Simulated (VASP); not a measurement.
**Mn: relaxation of cell and atoms with PBE**

Mn:

```
CELL_PARAMETERS angstrom
3.69340 0.00000 0.00000
-1.84670 3.19857 0.00000
0.00000 0.00000 4.39659
ATOMIC_POSITIONS crystal
Mn 0.00000 0.00000 0.25000
Mn 0.00000 0.00000 0.75000
Mn 0.33333 0.66667 0.75000
Mn 0.66667 0.33333 0.25000
```

| Property | Result |
| --- | --- |
| Program | VASP 6.6.1 |
| Task | relaxation of cell and atoms |
| Functional | PBE |
| Potentials or basis | VASP PAW PBE potentials, release 64 (Mn_pv) |
| Cutoff | 600 eV |
| k mesh | 6 × 6 × 4 |
| Occupations | gaussian, width 0.1 eV |
| Spin | no spin polarisation |
| Dipole correction | no |
| Further INCAR settings | ALGO = Normal; EDIFF = 1e-07; IBRION = 2; EDIFFG = -0.04; NSW = 90; ISIF = 3 |

```
Relaxed volume                         : 12.95 Å³/atom
Relaxed cell                           : a = 3.723 Å, b = 3.723 Å, c = 4.315 Å, α = 90.00°, β = 90.00°, γ = 120.00°
Space group after relaxing (to 0.05 Å) : P6_3/mmc (No. 194)
Energy gained by relaxing              : 5.1 meV/atom
Ionic steps                            : 2
Pressure after relaxing                : -0.2 GPa
Band gap on the k mesh                 : zero (band 26 reaches 8.73 eV, above the bottom of band 27 at 7.75 eV)
```

Stress tensor (GPa, compression positive):
```
-0.09  0.00  0.00
 0.00 -0.09  0.00
 0.00  0.00 -0.32
```

Step by step:
```csv
step,energy change (eV),largest force (eV/Å),pressure (GPa),volume (Å³)
1,0.0000,0.0000,-0.23,51.94
2,-0.0202,0.0000,-0.17,51.79
```

Final structure:
```
CELL_PARAMETERS angstrom
3.72287 0.00000 0.00000
-1.86144 3.22410 0.00000
0.00000 0.00000 4.31474
ATOMIC_POSITIONS crystal
Mn 0.00000 0.00000 0.25000
Mn 0.00000 0.00000 0.75000
Mn 0.33333 0.66667 0.75000
Mn 0.66667 0.33333 0.25000
```

Levels at points of the mesh, in eV from the Fermi level:
| k point | band 24 | band 25 | band 26 | band 27 | band 28 | band 29 |
| --- | --- | --- | --- | --- | --- | --- |
| (0.00, 0.00, 0.00) | -0.92 | -0.92 | -0.66 | -0.66 | -0.17 | 0.06 |
| (0.50, 0.00, 0.00) | -1.40 | -0.35 | 0.19 | 0.32 | 1.00 | 1.23 |
| (0.00, 0.00, 0.50) | -1.46 | -0.54 | -0.54 | -0.54 | -0.54 | 0.29 |
| (0.50, 0.00, 0.50) | -1.81 | -0.57 | -0.57 | 0.80 | 0.80 | 0.88 |

It took 77 s on 1 thread of Intel(R) Xeon(R) Platinum 8259CL CPU @ 2.50GHz (Skylake/Cascade Lake) (shared host), peak memory 0.19 GiB.

Caveat: the run has no spin polarisation. Spin polarisation is off, so any magnetic state and its effect on volume and gap are missing.
